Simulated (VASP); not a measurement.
Input of a VASP 6.6.1 run:

Contents of INCAR:

```
ALGO = Normal ; EDIFF = 1E-7
ENCUT = 520 ; GGA = PE
ISIF = 2 ; ISMEAR = 0
ISPIN = 2 ; LASPH = True
LCHARG = True ; LELF = True
LMAXMIX = 4 ; LORBIT = 11
LREAL = False ; LVHAR = True
LWAVE = False ; MAGMOM = 1.66 0
NBANDS = 20 ; NELM = 150
PREC = Accurate ; SIGMA = 0.05
```

The input KPOINTS:

```
k-points
0
Gamma
  10 10 10
```

File POSCAR:

```
NbTe
1.0
    0.0000000000      3.1846619175      3.1846619175
    3.1846619175      0.0000000000      3.1846619175
    3.1846619175      3.1846619175      0.0000000000
Nb Te
1 1
Direct
    0.0000000000      0.0000000000      0.0000000000
    0.2578501268      0.2578501268      0.2421498732
```

Potentials or basis: VASP PAW PBE potentials, release 64 (Nb_sv, Te).

Command:

```bash
$ cat potpaw_PBE.64/Nb_sv/POTCAR potpaw_PBE.64/Te/POTCAR > POTCAR
$ mpirun -np 1 vasp_std > vasp.out
```

Question: Predict the pressure.

Answer: 0.0 GPa.

Question: What does it give for the largest force?

Answer: 0.418 eV/Å.

Question: Estimate the site moments.

Answer: Nb +1.59; Te -0.05 μB.

Question: Predict the net moment.

Answer: 2.21 μB per cell.

Forces in eV/Å, atoms in the order of the input:
```
Nb   0.000  0.000  0.418
Te   0.000  0.000 -0.418
```

Caveat: the cell differs from its parent crystal (atom 2 (Te) moved 0.05 Å along z).

Time and hardware: the PBE single point behind this (2 atoms in its input) took 14 min (wall time) on one MPI rank of Intel Xeon 8259CL. The host was shared with other jobs, which can slow a run.
